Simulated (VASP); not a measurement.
## Pt: single point with LDA

Pt:

```
Pt
1.0
     0.00000    1.94695    1.94695
     1.94695    0.00000    1.94695
     1.94695    1.94695    0.00000
Pt
1
Direct
  0.00000 0.00000 0.00000
```

- Program: VASP 6.6.1
- Task: single point
- Functional: LDA
- Potentials or basis: VASP PAW LDA potentials, release 64 (Pt)
- Cutoff: 500 eV
- k mesh: 19 × 19 × 19
- Occupations: fermi-dirac, width 0.05 eV
- Spin: no spin polarisation

```json
{"Pressure": "0.8 GPa", "Band gap on the k mesh": "zero (bands 5 and 6 overlap by 2.28 eV)"}
```

Levels at points of the mesh, in eV from the Fermi level:
```csv
k point,band 1,band 2,band 3,band 4,band 5,band 6,band 7,band 8,band 9,band 10
"(0.00, 0.00, 0.00)",-10.48,-3.94,-3.94,-3.94,-1.67,-1.67,14.57,19.61,19.61,19.61
```

It took 12 s on 1 thread of Intel Xeon 8481C, on a shared host, peak memory 0.15 GiB.

Caveat: spin-orbit coupling is left out, which moves the levels of the heavy elements.
